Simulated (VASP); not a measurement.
# CdSe (P6_3mc) in VASP: further runs

Runs on CdSe. Level: PBEsol. Tasks: single point.

All numbers are computed with VASP 6.6.1; they aren't measurements. Logs are shortened: lines on timing, memory, paths and dates and some standing lists are left out, and cuts for length are marked.

## (1) The cell of the first run

It takes space group P6_3mc (No. 186, hexagonal). Conventional cell: a = 4.139 Å, b = 4.139 Å, c = 7.265 Å, α = 90.00°, β = 90.00°, γ = 120.00°. Within 3.4 Å of Cd (site symmetry 3m) lie 4 Se at 2.60 to 2.61 Å. Within 3.4 Å of Se (site symmetry 3m) lie 4 Cd at 2.60 to 2.61 Å.

## (2) Single point, PBEsol (strained cell)

Contents of INCAR:

```
ALGO = Normal ; EDIFF = 1E-6
ENCUT = 500 ; GGA = PS
GGA_COMPAT = F ; ISIF = 2
ISMEAR = 0 ; LASPH = T
LCHARG = F ; LREAL = F
LWAVE = F ; NBANDS = 26
NELM = 120 ; PREC = Accurate
SIGMA = 0.02
```

Contents of KPOINTS:

```
k-points
0
Gamma
  9 9 4
```

Contents of POSCAR:

```
CdSe
1.0
    4.1386337231      0.0000000000      0.0000000000
   -2.0693168616      3.5841619412      0.0000000000
    0.0000000000      0.0000000000      7.2654125938
Cd Se
2 2
Direct
    0.3333333333      0.6666666667      0.0081963598
    0.6666666667      0.3333333333      0.5081963598
    0.3333333333      0.6666666667      0.3678036402
    0.6666666667      0.3333333333      0.8678036402
```

Potentials or basis: VASP PAW PBE potentials, release 64 (Cd, Se).

Launch:

```bash
cat potpaw_PBE.64/Cd/POTCAR potpaw_PBE.64/Se/POTCAR > POTCAR
mpirun -np 1 vasp_std > vasp.out
```

OUTCAR:

```text
EDIFF = 1E-6
   ENCUT = 500
   GGA = PS
   ISIF = 2
   ISMEAR = 0
   LASPH = T
   LREAL = F
   NELM = 120
   PREC = Accurate

 ion  position               nearest neighbor table
   1  0.333  0.667  0.008-   4 2.60   4 2.60   4 2.60   3 2.61
   2  0.667  0.333  0.508-   3 2.60   3 2.60   3 2.60   4 2.61
   3  0.333  0.667  0.368-   2 2.60   2 2.60   2 2.60   1 2.61
   4  0.667  0.333  0.868-   1 2.60   1 2.60   1 2.60   2 2.61

  LATTYP: Found a hexagonal cell.
 ALAT       =     4.1386337231
 C/A-ratio  =     1.7555099291

  Lattice vectors:

 A1 = (   4.1386337231,   0.0000000000,   0.0000000000)
 A2 = (  -2.0693168616,   3.5841619412,   0.0000000000)
 A3 = (   0.0000000000,   0.0000000000,   7.2654125938)

Analysis of symmetry for initial positions (statically):
=====================================================================
 Subroutine PRICEL returns:
 Original cell was already a primitive cell.

 Routine SETGRP: Setting up the symmetry group for a
 hexagonal supercell.

 Subroutine GETGRP returns: Found 12 space group operations
 (whereof  6 operations were pure point group operations)
 out of a pool of 24 trial point group operations.

The static configuration has the point symmetry C_3v.
 The point group associated with its full space group is C_6v.

Analysis of symmetry for dynamics (positions and initial velocities):
=====================================================================
 Subroutine PRICEL returns:
 Original cell was already a primitive cell.

 Routine SETGRP: Setting up the symmetry group for a
 hexagonal supercell.

 Subroutine GETGRP returns: Found 12 space group operations
 (whereof  6 operations were pure point group operations)
 out of a pool of 24 trial point group operations.

The dynamic configuration has the point symmetry C_3v.
 The point group associated with its full space group is C_6v.

 Subroutine INISYM returns: Found 12 space group operations
 (whereof  6 operations are pure point group operations),
 and found     1 'primitive' translations

----------------------------------------------------------------------------------------

                                     Primitive cell

  volume of cell :     107.7717
[... 88 lines left out ...]
   LNONCOLLINEAR =      F non collinear calculations
   LSORBIT =      F    spin-orbit coupling
   LASPH  =      T    aspherical Exc in radial PAW
   ENCUT  =  500.0 eV  36.75 Ry    6.06 a.u.   7.55  7.55 13.25*2*pi/ulx,y,z
   NELM   =    120;   NELMIN=  2; NELMDL= -5     # of ELM steps
   EDIFF  = 0.1E-05   stopping-criterion for ELM
   LREAL  =      F    real-space projection
   EDIFFG = 0.1E-04   stopping-criterion for IOM
   NSW    =      0    number of steps for IOM
   IBRION =     -1    ionic relax: 0-MD 1-quasi-New 2-CG
   NFREE  =      0    steps in history (QN), initial steepest desc. (CG)
   ISIF   =      2    stress and relaxation
   ISYM   =      2    0-nonsym 1-usesym 2-fastsym
   POTIM  = 0.5000    time-step for ionic-motion
   TEBEG  =    0.0;   TEEND  =   0.0 temperature during run
   PSTRESS=    0.0 pullay stress
   NELECT =      36.0000    total number of electrons
   NUPDOWN=      -1.0000    fix difference up-down
   EMIN   =  10.00;   EMAX   =-10.00  energy-range for DOS
   EFERMI =   0.00;   METHOD = LEGACY
   ISMEAR =     0;   SIGMA  =   0.02  broadening in eV -4-tet -1-fermi 0-gaus
   EFERMI_NEDOS =   21; number of points for ismear=-14 and -15
   IALGO  =     38    algorithm
   IMIX   =      4    mixing-type and parameters
     AMIX     =   0.40;   BMIX     =  1.00
     AMIX_MAG =   1.60;   BMIX_MAG =  1.00
  volume/ion in A,a.u.               =      26.94       181.82
  Fermi-wavevector in a.u.,A,eV,Ry     =   1.135902  2.146543 17.555221  1.290272
  Thomas-Fermi vector in A             =   2.272606
   LORBIT       =      0    0 simple, 1 ext, 2 COOP (PROOUT), +10 PAW based schemes
   GGA     = PS    functional components
   LHFCALC =     F    Hartree Fock is set to
   AEXX    =    0.0000 exact exchange contribution
   IVDW    =     0    specifies the selected vdW correction
   LEPSILON=     F    determine dielectric tensor
   LRPA    =     F    only Hartree local field effects (RPA)
 non-spin polarized calculation
 Gauss-broadening in eV      SIGMA  =   0.02
  energy-cutoff  :      500.00
  volume of cell :      107.77
 maximum number of plane-waves:      2773
 NGX is ok and might be reduce to    30

 number of electron      35.9999985 magnetization

 Free energy of the ion-electron system (eV)
  ---------------------------------------------------
  ext. energy  EPLUGINS =         0.00000000
  ---------------------------------------------------
  free energy    TOTEN  =       -12.25457338 eV

  energy without entropy =      -12.25457338  energy(sigma->0) =      -12.25457338

 E-fermi :   1.3759     XC(G=0):  -9.3031

 val. band max:        1.2925183342   @ k =   0.0000   0.0000   0.0000
 cond. band min:       1.6964183073   @ k =   0.0000   0.0000   0.0000
 fundamental gap:      0.4038999731
 Fermi energy:         1.3758939449

 k-point     1 :       0.0000    0.0000    0.0000
  band No.  band energies     occupation
      1     -11.6987      2.00000
      2     -11.3114      2.00000
      3      -6.9309      2.00000
      4      -6.8714      2.00000
      5      -6.8714      2.00000
      6      -6.7938      2.00000
[... 685 lines left out ...]
     25       9.9882      0.00000
     26       9.9883      0.00000

 [... further k-points ...]

------------------------ aborting loop because EDIFF is reached ----------------------------------------

  FORCE on cell =-STRESS in cart. coord.  units (eV):
  Direction    XX          YY          ZZ          XY          YZ          ZX
  --------------------------------------------------------------------------------------
  -------------------------------------------------------------------------------------
  Total        2.4976593      2.4976593      0.2660159     -0.0000000      0.0000000      0.0000000
  in kB       37.1311909     37.1311909      3.9546975     -0.0000000      0.0000000      0.0000000
  external PRESSURE =      26.0723598 kB  Pullay stress =       0.0000000 kB

 VOLUME and BASIS-vectors are now :
 -----------------------------------------------------------------------------
  energy-cutoff  :      500.00
  volume of cell :      107.77
      direct lattice vectors                 reciprocal lattice vectors
     4.138633723  0.000000000  0.000000000     0.241625635  0.139502625  0.000000000
    -2.069316862  3.584161941  0.000000000     0.000000000  0.279005250  0.000000000
     0.000000000  0.000000000  7.265412594     0.000000000  0.000000000  0.137638432

 POSITION                                       TOTAL-FORCE (eV/Angst)
 -----------------------------------------------------------------------------------
     -0.00000      2.38944      0.05955         0.000000     -0.000000      0.008786
      2.06932      1.19472      3.69226        -0.000000      0.000000      0.008786
     -0.00000      2.38944      2.67225        -0.000000     -0.000000     -0.008786
      2.06932      1.19472      6.30495         0.000000      0.000000     -0.008786
 -----------------------------------------------------------------------------------
    total drift:                               -0.000000     -0.000000     -0.000666

  FREE ENERGIE OF THE ION-ELECTRON SYSTEM (eV)
  ---------------------------------------------------
  free  energy   TOTEN  =       -12.2545733800 eV

  energy  without entropy=      -12.2545733800  energy(sigma->0) =      -12.25457338
```

stdout:

```text
POSCAR found type information on POSCAR CdSe
 POSCAR found :  2 types and       4 ions
 scaLAPACK will be used
 -----------------------------------------------------------------------------
|                                                                             |
|                                                                             |
|     You enforced a specific xc type in the INCAR file but a different       |
|     I HOPE YOU KNOW WHAT YOU ARE DOING!                                     |
|                                                                             |
 -----------------------------------------------------------------------------

 LDA part: xc-table for (Slater+PW92), standard interpolation
 POSCAR, INCAR and KPOINTS ok, starting setup
 FFT: planning ... GRIDC
 FFT: planning ... GRID_SOFT
 FFT: planning ... GRID
 WAVECAR not read
 entering main loop
```

Wall time 72 s (1 thread of Intel Xeon 8259CL, shared host); peak memory 0.25 GiB.

Results:

```yaml
Free_energy: -12.2546 eV
Pressure: 2.6 GPa
Largest_force: 0.009 eV/Å
Band_gap_on_the_k_mesh: 0.40 eV
```

Forces in eV/Å, atoms in the order of the input:
```
Cd   0.000  0.000  0.009
Cd   0.000  0.000  0.009
Se   0.000  0.000 -0.009
Se   0.000  0.000 -0.009
```

Caveat: the cell differs from its parent crystal (strained cell); semilocal functionals underestimate gaps, and a narrow one can read as zero; the PAW data sets were made with another functional, which shifts forces and pressure a little.

## (3) Single point, PBEsol

Contents of INCAR:

```
PREC     = Accurate       # precision mode
ENCUT    = 500            # plane-wave cutoff, eV
EDIFF    = 1E-6           # SCF threshold, eV
ISMEAR   = 0              # smearing method
SIGMA    = 0.01           # smearing width, eV
LREAL    = False          # projectors in reciprocal space
LASPH    = True           # aspherical terms in the spheres
NELM     = 120            # most SCF steps
ALGO     = Normal         # electronic algorithm
ISIF     = 2              # what is computed and relaxed
LWAVE    = False          # write WAVECAR
LCHARG   = False          # write CHGCAR
GGA      = PS             # functional
NBANDS   = 26             # bands
GGA_COMPAT= False
```

Contents of KPOINTS:

```
regular mesh
0
Gamma
  9 9 4
```

POSCAR is that of step 2.

Potentials or basis: VASP PAW PBE potentials, release 64 (Cd, Se).

Launch:

```bash
cat potpaw_PBE.64/Cd/POTCAR potpaw_PBE.64/Se/POTCAR > POTCAR
mpirun -np 1 vasp_std > vasp.out
```

It took 86 s on 1 thread of Intel Xeon 8259CL, shared host; peak memory 0.26 GiB.

Results (log left out):

- Free energy: -12.2546 eV
- Pressure: 2.6 GPa
- Largest force: 0.009 eV/Å
- Band gap on the k mesh: 0.40 eV

Forces on the atoms (eV/Å):
```
Cd   0.000  0.000  0.009
Cd   0.000  0.000  0.009
Se   0.000  0.000 -0.009
Se   0.000  0.000 -0.009
```

Stress tensor (GPa, compression positive):
```
3.71 0.00 0.00
0.00 3.71 0.00
0.00 0.00 0.40
```

Levels at points of the mesh, in eV from the valence-band top:
```tsv
k point	band 15	band 16	band 17	band 18	band 19	band 20	band 21	band 22
(0.00, 0.00, 0.00)	-0.75	-0.45	0.00	0.00	0.40	2.57	5.43	6.00
(0.00, 0.00, 0.50)	-0.39	-0.39	-0.39	-0.39	2.43	2.43	5.52	5.52
```

Caveat: semilocal functionals underestimate gaps, and a narrow one can read as zero; the PAW data sets were made with another functional, which shifts forces and pressure a little.

## (4) Single point, PBEsol

Contents of INCAR:

```
SYSTEM = CdSe
PREC = Accurate
ENCUT = 500
EDIFF = 1E-6
ISMEAR = 0
SIGMA = 0.01
LREAL = .FALSE.
LASPH = .TRUE.
NELM = 120
ALGO = Normal
ISIF = 2
LWAVE = .FALSE.
LCHARG = .TRUE.
GGA = PS
LELF = .TRUE.
LVHAR = .TRUE.
NBANDS = 26
GGA_COMPAT = .FALSE.
```

Contents of KPOINTS:

```
regular mesh
0
G
  9 9 4
  0 0 0
```

POSCAR is that of step 3.

Launch:

```bash
cat potpaw_PBE.64/Cd/POTCAR potpaw_PBE.64/Se/POTCAR > POTCAR
mpirun -np 1 vasp_std > vasp.out
```

It took 69 s on 1 thread of Intel Xeon 8259CL, shared host; peak memory 0.25 GiB.

It converged, with:

| Property | Result |
| --- | --- |
| Free energy | -12.2546 eV |
| Pressure | 2.6 GPa |
| Largest force | 0.009 eV/Å |
| Band gap on the k mesh | 0.40 eV |

Forces on the atoms (eV/Å):
```
Cd   0.000  0.000  0.009
Cd   0.000  0.000  0.009
Se   0.000  0.000 -0.009
Se   0.000  0.000 -0.009
```

Stress tensor (GPa, compression positive):
```
3.71 0.00 0.00
0.00 3.71 0.00
0.00 0.00 0.40
```

Levels at points of the mesh, in eV from the valence-band top:
```csv
k point,band 16,band 17,band 18,band 19,band 20,band 21
"(0.00, 0.00, 0.00)",-0.45,0.00,0.00,0.40,2.57,5.43
"(0.00, 0.00, 0.50)",-0.39,-0.39,-0.39,2.43,2.43,5.52
```

Caveat: semilocal functionals underestimate gaps, and a narrow one can read as zero; the PAW data sets were made with another functional, which shifts forces and pressure a little.
